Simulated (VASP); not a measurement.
# Ti3H in VASP: notebook, part 2 of 2

VASP 6.6.1. The steps go on from the part before.

### Step 4. Single point, PBE

Contents of INCAR:

```
SYSTEM = Ti3H
PREC = Accurate
ENCUT = 520
EDIFF = 1E-6
ISMEAR = 0
SIGMA = 0.1
LREAL = .FALSE.
LASPH = .TRUE.
NELM = 80
ALGO = Normal
ISIF = 2
LWAVE = .FALSE.
LCHARG = .FALSE.
LDIPOL = .TRUE.
IDIPOL = 3
DIPOL = 0.5 0.5 0.315
GGA = PE
NBANDS = 47
```

Contents of KPOINTS:

```
regular mesh
0
G
  6 6 1
  0 0 0
```

Contents of POSCAR:

```
Ti3H
1.0
    4.6037402164      0.0000000000      0.0000000000
   -2.3018701082      3.9869559799      0.0000000000
    0.0000000000      0.0000000000     22.4968206792
Ti H
6 2
Direct
    0.6666666667      0.3333333333      0.1778029019
    0.3333333333      0.6666666667      0.2195747837
    0.0000000000      0.0000000000      0.2613466656
    0.6666666667      0.3333333333      0.2980472718
    0.3333333333      0.6666666667      0.3304570052
    0.0000000000      0.0000000000      0.3776898434
    0.2121905369      1.0000000000      0.4261411342
    0.7878094631      1.0000000000      0.4261411342
```

Potentials or basis: VASP PAW PBE potentials, release 64 (Ti_sv, H).

On the command line:

```bash
$ cat potpaw_PBE.64/Ti_sv/POTCAR potpaw_PBE.64/H/POTCAR > POTCAR
$ mpirun -np 1 vasp_std > vasp.out
```

OUTCAR:

```text
SYSTEM = Ti3H
   PREC = Accurate
   ENCUT = 520
   EDIFF = 1E-6
   ISMEAR = 0
   LREAL = .FALSE.
   LASPH = .TRUE.
   NELM = 80
   ISIF = 2
   GGA = PE

 ion  position               nearest neighbor table
   1  0.667  0.333  0.178-   4 2.71   2 2.82   2 2.82   2 2.82
   2  0.333  0.667  0.220-   5 2.49   1 2.82   1 2.82   3 2.82   1 2.82   3 2.82   3 2.82
   3  0.000  0.000  0.261-   6 2.62   4 2.78   4 2.78   4 2.78   2 2.82   2 2.82   2 2.82
   4  0.667  0.333  0.298-   1 2.71   5 2.76   5 2.76   5 2.76   3 2.78   3 2.78   3 2.78
   5  0.333  0.667  0.330-   2 2.49   4 2.76   4 2.76   4 2.76   6 2.86   6 2.86   6 2.86
   6  0.000  0.000  0.378-   7 1.46   8 1.46   3 2.62   5 2.86   5 2.86   5 2.86
   7  0.212  0.000  0.426-   6 1.46
   8  0.788  0.000  0.426-   6 1.46

  LATTYP: Found a hexagonal cell.
 ALAT       =     4.6037402164
 C/A-ratio  =     4.8866399105

  Lattice vectors:

 A1 = (   4.6037402164,   0.0000000000,   0.0000000000)
 A2 = (  -2.3018701082,   3.9869559799,   0.0000000000)
 A3 = (   0.0000000000,   0.0000000000,  22.4968206792)

Analysis of symmetry for initial positions (statically):
=====================================================================
 Subroutine PRICEL returns:
 Original cell was already a primitive cell.

 Routine SETGRP: Setting up the symmetry group for a
 hexagonal supercell.

 Subroutine GETGRP returns: Found  2 space group operations
 (whereof  2 operations were pure point group operations)
 out of a pool of 24 trial point group operations.

The static configuration has the point symmetry C_1h.

Analysis of symmetry for dynamics (positions and initial velocities):
=====================================================================
 Subroutine PRICEL returns:
 Original cell was already a primitive cell.

 Routine SETGRP: Setting up the symmetry group for a
 hexagonal supercell.

 Subroutine GETGRP returns: Found  2 space group operations
 (whereof  2 operations were pure point group operations)
 out of a pool of 24 trial point group operations.

The dynamic configuration has the point symmetry C_1h.

 Subroutine INISYM returns: Found  2 space group operations
 (whereof  2 operations are pure point group operations),
 and found     1 'primitive' translations

----------------------------------------------------------------------------------------

                                     Primitive cell

  volume of cell :     412.9271

  direct lattice vectors                    reciprocal lattice vectors
     4.603740216  0.000000000  0.000000000     0.217214689  0.125408959  0.000000000
    -2.301870108  3.986955980  0.000000000     0.000000000  0.250817918  0.000000000
     0.000000000  0.000000000 22.496820679     0.000000000  0.000000000  0.044450725

  length of vectors
     4.603740216  4.603740216 22.496820679     0.250817918  0.250817918  0.044450725

  position of ions in fractional coordinates (direct lattice)
     0.666666667  0.333333333  0.177802902
     0.333333333  0.666666667  0.219574784
[... 57 lines left out ...]
  0.500000  0.333333  0.000000      4.000000
  0.333333  0.333333  0.000000      2.000000
   k-points           NKPTS =     13   k-points in BZ     NKDIM =     13   number of bands    NBANDS=     47
   number of dos      NEDOS =    301   number of ions     NIONS =      8
   total plane-waves  NPLWV = 217728
   dimension x,y,z NGX =    36 NGY =   36 NGZ =  168
   dimension x,y,z NGXF=    72 NGYF=   72 NGZF=  336
   ions per type =               6   2
   NGX,Y,Z   is equivalent  to a cutoff of  13.00, 13.00, 12.41 a.u.
   NGXF,Y,Z  is equivalent  to a cutoff of  26.00, 26.00, 24.83 a.u.
 SYSTEM =  Ti3H
   PREC   = accura    normal or accurate (medium, high low for compatibility)
   ISTART =      0    job   : 0-new  1-cont  2-samecut
   ICHARG =      2    charge: 1-file 2-atom 10-const
   ISPIN  =      1    spin polarized calculation?
   LNONCOLLINEAR =      F non collinear calculations
   LSORBIT =      F    spin-orbit coupling
   LASPH  =      T    aspherical Exc in radial PAW
   ENCUT  =  520.0 eV  38.22 Ry    6.18 a.u.   8.56  8.56 41.83*2*pi/ulx,y,z
   NELM   =     80;   NELMIN=  2; NELMDL= -5     # of ELM steps
   EDIFF  = 0.1E-05   stopping-criterion for ELM
   LREAL  =      F    real-space projection
   EDIFFG = 0.1E-04   stopping-criterion for IOM
   NSW    =      0    number of steps for IOM
   IBRION =     -1    ionic relax: 0-MD 1-quasi-New 2-CG
   NFREE  =      0    steps in history (QN), initial steepest desc. (CG)
   ISIF   =      2    stress and relaxation
   ISYM   =      2    0-nonsym 1-usesym 2-fastsym
   POTIM  = 0.5000    time-step for ionic-motion
   TEBEG  =    0.0;   TEEND  =   0.0 temperature during run
   PSTRESS=    0.0 pullay stress
   NELECT =      74.0000    total number of electrons
   NUPDOWN=      -1.0000    fix difference up-down
   EMIN   =  10.00;   EMAX   =-10.00  energy-range for DOS
   EFERMI =   0.00;   METHOD = LEGACY
   ISMEAR =     0;   SIGMA  =   0.10  broadening in eV -4-tet -1-fermi 0-gaus
   EFERMI_NEDOS =   21; number of points for ismear=-14 and -15
   IALGO  =     38    algorithm
   IMIX   =      4    mixing-type and parameters
     AMIX     =   0.40;   BMIX     =  1.00
     AMIX_MAG =   1.60;   BMIX_MAG =  1.00
  volume/ion in A,a.u.               =      51.62       348.32
  Fermi-wavevector in a.u.,A,eV,Ry     =   0.922984  1.744187 11.590801  0.851900
  Thomas-Fermi vector in A             =   2.048571
   LORBIT       =      0    0 simple, 1 ext, 2 COOP (PROOUT), +10 PAW based schemes
   GGA     = PE    functional components
   LHFCALC =     F    Hartree Fock is set to
   AEXX    =    0.0000 exact exchange contribution
   IVDW    =     0    specifies the selected vdW correction
   LEPSILON=     F    determine dielectric tensor
   LRPA    =     F    only Hartree local field effects (RPA)
 non-spin polarized calculation
 Gauss-broadening in eV      SIGMA  =   0.10
  energy-cutoff  :      520.00
  volume of cell :      412.93
 maximum number of plane-waves:     11163
 NGX is ok and might be reduce to    36

 dipolmoment           0.000000      0.000000     -0.148178 electrons x Angstroem

 number of electron      73.9999981 magnetization

 dipolmoment           0.000000      0.000000      0.246349 electrons x Angstroem

 Free energy of the ion-electron system (eV)
  ---------------------------------------------------
  ext. energy  EPLUGINS =         0.00000000
  ---------------------------------------------------
  free energy    TOTEN  =       -46.33991491 eV

  energy without entropy =      -46.25313387  energy(sigma->0) =      -46.29652439

 E-fermi :  -1.3248     XC(G=0):  -3.9556

 val. band max:       -1.3325060938   @ k =   0.0000   0.1667   0.0000
 cond. band min:      -1.3141124692   @ k =  -0.3333   0.1667   0.0000
 fundamental gap:      0.0183936246
 Fermi energy:        -1.3247988664

 k-point     1 :       0.0000    0.0000    0.0000
  band No.  band energies     occupation
      1     -58.4196      2.00000
      2     -57.8469      2.00000
      3     -57.7397      2.00000
      4     -57.7148      2.00000
      5     -57.6714      2.00000
      6     -57.5911      2.00000
[... 639 lines left out ...]
     46       0.0927      0.00000
     47       0.3377      0.00000

------------------------ aborting loop because EDIFF is reached ----------------------------------------

 vacuum level on the upper side and lower side of the slab       (xc-potential included)         0.995        -1.353

  FORCE on cell =-STRESS in cart. coord.  units (eV):
  Direction    XX          YY          ZZ          XY          YZ          ZX
  --------------------------------------------------------------------------------------
  -------------------------------------------------------------------------------------
  Total        5.4639913     -2.3025258      7.7785855      0.0000000     -1.0002324      0.0000000
  in kB       21.2005529     -8.9339123     30.1812911      0.0000000     -3.8809506      0.0000000
  external PRESSURE =      14.1493106 kB  Pullay stress =       0.0000000 kB

 VOLUME and BASIS-vectors are now :
 -----------------------------------------------------------------------------
  energy-cutoff  :      520.00
  volume of cell :      412.93
      direct lattice vectors                 reciprocal lattice vectors
     4.603740216  0.000000000  0.000000000     0.217214689  0.125408959  0.000000000
    -2.301870108  3.986955980  0.000000000     0.000000000  0.250817918  0.000000000
     0.000000000  0.000000000 22.496820679     0.000000000  0.000000000  0.044450725

 POSITION                                       TOTAL-FORCE (eV/Angst)
 -----------------------------------------------------------------------------------
      2.30187      1.32899      4.00000        -0.000000     -0.060847      0.112543
     -0.00000      2.65797      4.93973         0.000000      0.087098      0.516537
      0.00000      0.00000      5.87947         0.000000     -0.035534     -1.106136
      2.30187      1.32899      6.70512         0.000000      0.216434     -0.822926
     -0.00000      2.65797      7.43423         0.000000      0.039421      0.764227
      0.00000      0.00000      8.49682        -0.000000      0.328896     -5.530387
      0.97687      0.00000      9.58682         3.310413     -0.287734      3.033071
      3.62687      0.00000      9.58682        -3.310413     -0.287734      3.033071
 -----------------------------------------------------------------------------------
    total drift:                                0.000000      0.000029      0.000543

  FREE ENERGIE OF THE ION-ELECTRON SYSTEM (eV)
  ---------------------------------------------------
  free  energy   TOTEN  =       -46.3399149131 eV

  energy  without entropy=      -46.2531338656  energy(sigma->0) =      -46.29652439

 vacuum level on the upper side and lower side of the slab         4.410         2.010
```

Wall time 8.1 min (1 thread of Intel Xeon Platinum 8488C (Sapphire Rapids), shared host); peak memory 0.56 GiB.

What came out:

```yaml
Free_energy: -46.3399 eV
Largest_force: 5.540 eV/Å
Band_gap_on_the_k_mesh: zero (bands 37 and 38 overlap by 0.26 eV)
```

Forces on the atoms (eV/Å):
```
Ti   0.000 -0.061  0.113
Ti   0.000  0.087  0.517
Ti   0.000 -0.036 -1.106
Ti   0.000  0.216 -0.823
Ti   0.000  0.039  0.764
Ti   0.000  0.329 -5.530
H    3.310 -0.288  3.033
H   -3.310 -0.288  3.033
```

### Step 5. The runs side by side

```tsv
cell	gap on the mesh (eV)	largest force (eV/Å)
as given, atomic positions A	none	3.29
as given, atomic positions B	none	4.45
as given, atomic positions C	none	5.54
```

Alike in all rows: task single point; level PBE; potentials or basis VASP PAW PBE potentials, release 64 (Ti_sv, H); no spin polarisation; k mesh 6 × 6 × 1; cutoff (eV) 520; smearing gaussian 0.1 eV.

Absolute energies hang on the potentials; compare differences alone.

The gap in the log of VASP goes by the Fermi energy; the results here count the filled bands.